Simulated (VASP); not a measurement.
Input of a VASP 6.6.1 run:

Contents of INCAR:

```
ALGO = Normal ; EDIFF = 1E-6
ENCUT = 520 ; GGA = PE
ISIF = 2 ; ISMEAR = -1
ISPIN = 2 ; LASPH = T
LCHARG = T ; LELF = T
LMAXMIX = 6 ; LORBIT = 11
LREAL = F ; LVHAR = T
LWAVE = F ; MAGMOM = 4
NBANDS = 20 ; NELM = 150
PREC = Accurate ; SIGMA = 0.08
```

KPOINTS

```
k-points
0
Gamma
  12 12 12
```

The input POSCAR:

```
Ho
1.0
   -2.0915583504      2.0915583504      2.0915583504
    2.0915583504     -2.0915583504      2.0915583504
    2.0915583504      2.0915583504     -2.0915583504
Ho
1
Direct
    0.0000000000      0.0000000000      0.0000000000
```

Potentials or basis: VASP PAW PBE potentials, release 64 (Ho).

Run with:

```sh
$ cat potpaw_PBE.64/Ho/POTCAR > POTCAR
$ mpirun -np 1 vasp_std > vasp.out
```

(1) Predict the site moments.

(2) Predict the pressure.

(3) Predict the net moment.

Answers

(1) Ho +3.50 μB.

(2) -1.3 GPa.

(3) 3.69 μB per cell.

Caveat: the magnetic or orbital state may not be the lowest.

Cost: the PBE single point behind this took 5.9 min of wall time on one MPI rank of AMD EPYC 7R13. The host was shared with other jobs.
